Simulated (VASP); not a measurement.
# PbI2 in VASP: notebook

PbI2 is run at these levels: PBE; tasks: single point.

Everything below comes from runs of VASP 6.6.1. Logs are shortened: lines on timing, memory, paths and dates and some standing lists are left out, and cuts for length are marked.

### Step 1. The cell of the first run

The structure is trigonal, space group P-3m1 (No. 164). Conventional cell: a = 4.555 Å, b = 4.555 Å, c = 6.977 Å, α = 90.00°, β = 90.00°, γ = 120.00°. Within 4.2 Å of Pb (site symmetry -3m) lie 6 I at 3.21 Å. Within 4.2 Å of I (site symmetry 3m) lie 3 Pb at 3.21 Å.

### Step 2. Single point, PBE

INCAR reads:

```
ALGO = Normal ; EDIFF = 1E-6
ENCUT = 500 ; GGA = PE
GGA_COMPAT = F ; ISIF = 2
ISMEAR = 0 ; LASPH = T
LCHARG = F ; LREAL = F
LWAVE = F ; NBANDS = 21
NELM = 120 ; PREC = Accurate
SIGMA = 0.01
```

KPOINTS reads:

```
k-points
0
Gamma
  4 4 3
```

POSCAR reads:

```
PbI2
1.0
    4.5550000000      0.0000000000      0.0000000000
   -2.2775000000      3.9447460000      0.0000000000
    0.0000000000      0.0000000000      6.9770000000
Pb I
1 2
Direct
    0.0000000000      0.0000000000      0.0000000000
    0.3333333333      0.6666666667      0.2650000000
    0.6666666667      0.3333333333      0.7350000000
```

Potentials or basis: VASP PAW PBE potentials, release 64 (Pb_d, I).

Launch:

```bash
cat potpaw_PBE.64/Pb_d/POTCAR potpaw_PBE.64/I/POTCAR > POTCAR
mpirun -np 1 vasp_std > vasp.out
```

OUTCAR:

```text
EDIFF = 1E-6
   ENCUT = 500
   GGA = PE
   ISIF = 2
   ISMEAR = 0
   LASPH = T
   LREAL = F
   NELM = 120
   PREC = Accurate

 ion  position               nearest neighbor table
   1  0.000  0.000  0.000-   2 3.21   3 3.21   3 3.21   2 3.21   3 3.21   2 3.21
   2  0.333  0.667  0.265-   1 3.21   1 3.21   1 3.21
   3  0.667  0.333  0.735-   1 3.21   1 3.21   1 3.21

  LATTYP: Found a hexagonal cell.
 ALAT       =     4.5550000000
 C/A-ratio  =     1.5317233809

  Lattice vectors:

 A1 = (   4.5550000000,   0.0000000000,   0.0000000000)
 A2 = (  -2.2775000000,   3.9447460000,   0.0000000000)
 A3 = (   0.0000000000,   0.0000000000,   6.9770000000)

Analysis of symmetry for initial positions (statically):
=====================================================================
 Subroutine PRICEL returns:
 Original cell was already a primitive cell.

 Routine SETGRP: Setting up the symmetry group for a
 hexagonal supercell.

 Subroutine GETGRP returns: Found 12 space group operations
 (whereof 12 operations were pure point group operations)
 out of a pool of 24 trial point group operations.

The static configuration has the point symmetry D_3d.

Analysis of symmetry for dynamics (positions and initial velocities):
=====================================================================
 Subroutine PRICEL returns:
 Original cell was already a primitive cell.

 Routine SETGRP: Setting up the symmetry group for a
 hexagonal supercell.

 Subroutine GETGRP returns: Found 12 space group operations
 (whereof 12 operations were pure point group operations)
 out of a pool of 24 trial point group operations.

The dynamic configuration has the point symmetry D_3d.

 Subroutine INISYM returns: Found 12 space group operations
 (whereof 12 operations are pure point group operations),
 and found     1 'primitive' translations

----------------------------------------------------------------------------------------

                                     Primitive cell

  volume of cell :     125.3650

  direct lattice vectors                    reciprocal lattice vectors
     4.555000000  0.000000000  0.000000000     0.219538968  0.126750873  0.000000000
    -2.277500000  3.944746000  0.000000000     0.000000000  0.253501746  0.000000000
     0.000000000  0.000000000  6.977000000     0.000000000  0.000000000  0.143328078

  length of vectors
     4.555000000  4.555000247  6.977000000     0.253501760  0.253501746  0.143328078

  position of ions in fractional coordinates (direct lattice)
     0.000000000  0.000000000  0.000000000
     0.333333333  0.666666667  0.265000000
     0.666666667  0.333333333  0.735000000

  ion indices of the primitive-cell ions
   primitive index   ion index
                 1           1
                 2           2
                 3           3

----------------------------------------------------------------------------------------

 KPOINTS: k-points

Automatic generation of k-mesh.
 Grid dimensions read from file:
 generate k-points for:    4    4    3

 Generating k-lattice:

  Cartesian coordinates                     Fractional coordinates (reciprocal lattice)
     0.054884742  0.031687718  0.000000000     0.250000000 -0.000000000  0.000000000
     0.000000000  0.063375437  0.000000000     0.000000000  0.250000000  0.000000000
     0.000000000  0.000000000  0.047776026     0.000000000  0.000000000  0.333333333

  Length of vectors
     0.063375440  0.063375437  0.047776026

  Shift w.r.t. Gamma in fractional coordinates (k-lattice)
     0.000000000  0.000000000  0.000000000

 Subroutine IBZKPT returns following result:
 ===========================================

 Found      9 irreducible k-points:

 Following reciprocal coordinates:
            Coordinates               Weight
  0.000000  0.000000  0.000000      1.000000
  0.250000 -0.000000  0.000000      6.000000
  0.500000 -0.000000  0.000000      3.000000
  0.250000  0.250000  0.000000      6.000000
  0.000000  0.000000  0.333333      2.000000
  0.250000 -0.000000  0.333333      6.000000
  0.000000  0.250000  0.333333      6.000000
  0.500000 -0.000000  0.333333      6.000000
  0.250000  0.250000  0.333333     12.000000
   k-points           NKPTS =      9   k-points in BZ     NKDIM =      9   number of bands    NBANDS=     21
   number of dos      NEDOS =    301   number of ions     NIONS =      3
   total plane-waves  NPLWV =  69984
   dimension x,y,z NGX =    36 NGY =   36 NGZ =   54
   dimension x,y,z NGXF=    72 NGYF=   72 NGZF=  108
   ions per type =               1   2
   NGX,Y,Z   is equivalent  to a cutoff of  13.14, 13.14, 12.87 a.u.
   NGXF,Y,Z  is equivalent  to a cutoff of  26.28, 26.28, 25.73 a.u.
 SYSTEM =  unknown system
   PREC   = accura    normal or accurate (medium, high low for compatibility)
   ISTART =      0    job   : 0-new  1-cont  2-samecut
   ICHARG =      2    charge: 1-file 2-atom 10-const
   ISPIN  =      1    spin polarized calculation?
   LNONCOLLINEAR =      F non collinear calculations
   LSORBIT =      F    spin-orbit coupling
   LASPH  =      T    aspherical Exc in radial PAW
   ENCUT  =  500.0 eV  36.75 Ry    6.06 a.u.   8.30  8.30 12.72*2*pi/ulx,y,z
   NELM   =    120;   NELMIN=  2; NELMDL= -5     # of ELM steps
   EDIFF  = 0.1E-05   stopping-criterion for ELM
   LREAL  =      F    real-space projection
   EDIFFG = 0.1E-04   stopping-criterion for IOM
   NSW    =      0    number of steps for IOM
   IBRION =     -1    ionic relax: 0-MD 1-quasi-New 2-CG
   NFREE  =      0    steps in history (QN), initial steepest desc. (CG)
   ISIF   =      2    stress and relaxation
   ISYM   =      2    0-nonsym 1-usesym 2-fastsym
   POTIM  = 0.5000    time-step for ionic-motion
   TEBEG  =    0.0;   TEEND  =   0.0 temperature during run
   PSTRESS=    0.0 pullay stress
   NELECT =      28.0000    total number of electrons
   NUPDOWN=      -1.0000    fix difference up-down
   EMIN   =  10.00;   EMAX   =-10.00  energy-range for DOS
   EFERMI =   0.00;   METHOD = LEGACY
   ISMEAR =     0;   SIGMA  =   0.01  broadening in eV -4-tet -1-fermi 0-gaus
   EFERMI_NEDOS =   21; number of points for ismear=-14 and -15
   IALGO  =     38    algorithm
   IMIX   =      4    mixing-type and parameters
     AMIX     =   0.40;   BMIX     =  1.00
     AMIX_MAG =   1.60;   BMIX_MAG =  1.00
  volume/ion in A,a.u.               =      41.79       282.00
  Fermi-wavevector in a.u.,A,eV,Ry     =   0.993273  1.877014 13.423399  0.986592
  Thomas-Fermi vector in A             =   2.125144
   LORBIT       =      0    0 simple, 1 ext, 2 COOP (PROOUT), +10 PAW based schemes
   GGA     = PE    functional components
   LHFCALC =     F    Hartree Fock is set to
   AEXX    =    0.0000 exact exchange contribution
   IVDW    =     0    specifies the selected vdW correction
   LEPSILON=     F    determine dielectric tensor
   LRPA    =     F    only Hartree local field effects (RPA)
 non-spin polarized calculation
 Gauss-broadening in eV      SIGMA  =   0.01
  energy-cutoff  :      500.00
  volume of cell :      125.36
 maximum number of plane-waves:      3199
 NGX is ok and might be reduce to    36
   NGX = 17   NGY = 17   NGZ = 25

 number of electron      28.0000001 magnetization

 Free energy of the ion-electron system (eV)
  ---------------------------------------------------
  ext. energy  EPLUGINS =         0.00000000
  ---------------------------------------------------
  free energy    TOTEN  =        -8.54616908 eV

  energy without entropy =       -8.54616908  energy(sigma->0) =       -8.54616908

 E-fermi :   2.6088     XC(G=0):  -8.1284

 val. band max:        2.5579586091   @ k =   0.0000   0.0000   0.3333
 cond. band min:       4.9593239380   @ k =   0.0000   0.0000   0.3333
 fundamental gap:      2.4013653288
 Fermi energy:         2.6087546532

 k-point     1 :       0.0000    0.0000    0.0000
  band No.  band energies     occupation
      1     -13.4352      2.00000
      2     -13.4352      2.00000
      3     -13.4221      2.00000
      4     -13.4130      2.00000
      5     -13.4130      2.00000
      6      -9.5427      2.00000
[... 13 lines left out ...]
     20      10.5370      0.00000
     21      10.5725      0.00000

 k-point     2 :       0.2500   -0.0000    0.0000
  band No.  band energies     occupation
      1     -13.4563      2.00000
      2     -13.4305      2.00000
      3     -13.4190      2.00000
      4     -13.4127      2.00000
      5     -13.4082      2.00000
      6      -9.2770      2.00000
[... 13 lines left out ...]
     20      10.5557      0.00000
     21      10.9107      0.00000

 k-point     3 :       0.5000   -0.0000    0.0000
  band No.  band energies     occupation
      1     -13.4780      2.00000
      2     -13.4294      2.00000
      3     -13.4217      2.00000
      4     -13.4058      2.00000
      5     -13.3998      2.00000
      6      -8.8846      2.00000
[... 13 lines left out ...]
     20      11.6605      0.00000
     21      12.5420      0.00000

 k-point     4 :       0.2500    0.2500    0.0000
  band No.  band energies     occupation
      1     -13.4650      2.00000
      2     -13.4411      2.00000
      3     -13.4141      2.00000
      4     -13.4120      2.00000
      5     -13.4030      2.00000
      6      -8.9067      2.00000
[... 13 lines left out ...]
     20      10.7692      0.00000
     21      12.1421      0.00000

 k-point     5 :       0.0000    0.0000    0.3333
  band No.  band energies     occupation
      1     -13.4352      2.00000
      2     -13.4352      2.00000
      3     -13.4220      2.00000
      4     -13.4130      2.00000
      5     -13.4130      2.00000
      6      -9.4321      2.00000
[... 13 lines left out ...]
     20      10.0943      0.00000
     21      10.2317      0.00000

 k-point     6 :       0.2500   -0.0000    0.3333
  band No.  band energies     occupation
      1     -13.4564      2.00000
      2     -13.4305      2.00000
      3     -13.4190      2.00000
      4     -13.4127      2.00000
      5     -13.4082      2.00000
      6      -9.1824      2.00000
[... 13 lines left out ...]
     20      10.6889      0.00000
     21      11.2672      0.00000

 k-point     7 :       0.0000    0.2500    0.3333
  band No.  band energies     occupation
      1     -13.4565      2.00000
      2     -13.4305      2.00000
      3     -13.4190      2.00000
      4     -13.4127      2.00000
      5     -13.4082      2.00000
      6      -9.1834      2.00000
[... 13 lines left out ...]
     20       9.9328      0.00000
     21      10.6499      0.00000

 k-point     8 :       0.5000   -0.0000    0.3333
  band No.  band energies     occupation
      1     -13.4783      2.00000
      2     -13.4294      2.00000
      3     -13.4217      2.00000
      4     -13.4057      2.00000
      5     -13.3998      2.00000
      6      -8.8378      2.00000
[... 13 lines left out ...]
     20      11.2814      0.00000
     21      11.4733      0.00000

 k-point     9 :       0.2500    0.2500    0.3333
  band No.  band energies     occupation
      1     -13.4652      2.00000
      2     -13.4412      2.00000
      3     -13.4141      2.00000
      4     -13.4120      2.00000
      5     -13.4030      2.00000
      6      -8.8561      2.00000
[... 13 lines left out ...]
     20      10.6844      0.00000
     21      10.8718      0.00000

------------------------ aborting loop because EDIFF is reached ----------------------------------------

  FORCE on cell =-STRESS in cart. coord.  units (eV):
  Direction    XX          YY          ZZ          XY          YZ          ZX
  --------------------------------------------------------------------------------------
  -------------------------------------------------------------------------------------
  Total        1.4129929      1.4129931      1.4611676      0.0000000      0.0000000      0.0000000
  in kB       18.0581978     18.0582004     18.6738763      0.0000000      0.0000000      0.0000000
  external PRESSURE =      18.2634248 kB  Pullay stress =       0.0000000 kB

 VOLUME and BASIS-vectors are now :
 -----------------------------------------------------------------------------
  energy-cutoff  :      500.00
  volume of cell :      125.36
      direct lattice vectors                 reciprocal lattice vectors
     4.555000000  0.000000000  0.000000000     0.219538968  0.126750873  0.000000000
    -2.277500000  3.944746000  0.000000000     0.000000000  0.253501746  0.000000000
     0.000000000  0.000000000  6.977000000     0.000000000  0.000000000  0.143328078

 POSITION                                       TOTAL-FORCE (eV/Angst)
 -----------------------------------------------------------------------------------
      0.00000      0.00000      0.00000         0.000000     -0.000000      0.000000
     -0.00000      2.62983      1.84891        -0.000000      0.000000      0.178425
      2.27750      1.31492      5.12809         0.000000      0.000000     -0.178425
 -----------------------------------------------------------------------------------
    total drift:                               -0.000000     -0.000000      0.000000

  FREE ENERGIE OF THE ION-ELECTRON SYSTEM (eV)
  ---------------------------------------------------
  free  energy   TOTEN  =        -8.5461690778 eV

  energy  without entropy=       -8.5461690778  energy(sigma->0) =       -8.54616908
```

Wall time 42 s (1 thread of AMD EPYC 7R43 (Zen 3), shared host); peak memory 0.2 GiB.

Results:

```
Free energy            : -8.5462 eV
Pressure               : 1.8 GPa
Largest force          : 0.178 eV/Å
Band gap on the k mesh : 2.40 eV, direct
```

Forces on the atoms (eV/Å):
```
Pb   0.000  0.000  0.000
I    0.000  0.000  0.178
I    0.000  0.000 -0.178
```

Caveat: spin-orbit coupling is left out, which moves the levels of the heavy elements; this functional lacks dispersion, which binds the layers, so the pressure and a relaxed spacing across them are unreliable. PBE gaps usually lie below the measured ones, often by a third to a half.

### Step 3. Single point, PBE

INCAR reads:

```
  PREC = Accurate
  ENCUT = 500
  EDIFF = 1E-6
  ISMEAR = 0
  SIGMA = 0.01
  LREAL = F
  LASPH = T
  NELM = 120
  ALGO = Normal
  ISIF = 2
  LWAVE = F
  LCHARG = F
  GGA = PE
  NBANDS = 21
  GGA_COMPAT = F
```

KPOINTS reads:

```
Automatic mesh
0
Gamma
  4 4 3
```

Edit POSCAR of step 2 so:

```diff
@@ -9,3 +9,3 @@
     0.0000000000      0.0000000000      0.0000000000
-    0.3333333333      0.6666666667      0.2650000000
+    0.3269957897      0.6539915793      0.2650000000
     0.6666666667      0.3333333333      0.7350000000
```

Potentials or basis: VASP PAW PBE potentials, release 64 (Pb_d, I).

Launch:

```bash
cat potpaw_PBE.64/Pb_d/POTCAR potpaw_PBE.64/I/POTCAR > POTCAR
mpirun -np 1 vasp_std > vasp.out
```

Wall time 61 s (1 thread of AMD EPYC 7R43 (Zen 3), shared host); peak memory 0.21 GiB.

It converged, with:

```yaml
Free_energy: -8.5437 eV
Pressure: 1.8 GPa
Largest_force: 0.210 eV/Å
Band_gap_on_the_k_mesh: 2.40 eV, direct
```

Forces on the atoms (eV/Å):
```
Pb   0.000 -0.048 -0.006
I    0.000  0.100  0.184
I    0.000 -0.052 -0.179
```

Stress tensor (GPa, compression positive):
```
1.63 0.00 0.00
0.00 2.00 0.32
0.00 0.32 1.88
```

Levels at points of the mesh, in eV from the valence-band top:
| k point | band 10 | band 11 | band 12 | band 13 | band 14 | band 15 | band 16 | band 17 | band 18 | band 19 |
| --- | --- | --- | --- | --- | --- | --- | --- | --- | --- | --- |
| (0.00, 0.00, 0.00) | -0.95 | -0.87 | -0.81 | -0.80 | -0.58 | 2.58 | 3.44 | 3.52 | 6.53 | 7.59 |
| (0.50, 0.00, 0.00) | -2.27 | -1.98 | -1.47 | -0.66 | -0.26 | 2.99 | 3.83 | 4.85 | 5.21 | 8.18 |
| (0.00, 0.50, 0.00) | -2.31 | -1.96 | -1.40 | -0.65 | -0.26 | 2.99 | 3.82 | 4.94 | 5.16 | 8.15 |

Caveat: spin-orbit coupling is left out, which moves the levels of the heavy elements; this functional lacks dispersion, which binds the layers, so the pressure and a relaxed spacing across them are unreliable. A k mesh can miss the band edges.
